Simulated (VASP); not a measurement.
A run of VASP 6.6.1:

File INCAR:

```
SYSTEM = GdN
PREC = Accurate ; ENCUT = 600
EDIFF = 1E-6 ; ISMEAR = 0
SIGMA = 0.05 ; LREAL = .False.
LASPH = .True. ; NELM = 200
ALGO = Normal ; ISIF = 2
LWAVE = .False. ; LCHARG = .False.
ISPIN = 2 ; MAGMOM = 7 0
LORBIT = 11 ; LMAXMIX = 6
LDAU = .True. ; LDAUTYPE = 1
LDAUL = 3 -1 ; LDAUU = 4 0
LDAUJ = 0.5 0 ; LDAUPRINT = 1
GGA = PE ; NBANDS = 22
GGA_COMPAT = .False.
```

KPOINTS

```
Automatic mesh
0
Gamma
  7 7 7
  0 0 0
```

POSCAR

```
GdN
1.0
    0.0000000000      2.4994985700      2.4994985700
    2.4994985700      0.0000000000      2.4994985700
    2.4994985700      2.4994985700      0.0000000000
Gd N
1 1
Direct
    0.5000000000      0.5000000000      0.5000000000
    0.0000000000      0.0000000000      0.0000000000
```

Potentials or basis: VASP PAW PBE potentials, release 64 (Gd, N).

The run is started by

```console
$ cat potpaw_PBE.64/Gd/POTCAR potpaw_PBE.64/N/POTCAR > POTCAR
$ mpirun -np 1 vasp_std > vasp.out
```

Hardware: 1 thread of Intel Xeon 8481C, on a shared host.

Question: Estimate the wall time of this run.

Answer: Wall time 68 s on 1 thread of Intel Xeon 8481C, with other jobs on the host, peak memory 0.2 GiB. Counts: scf iterations 18, k points 20.
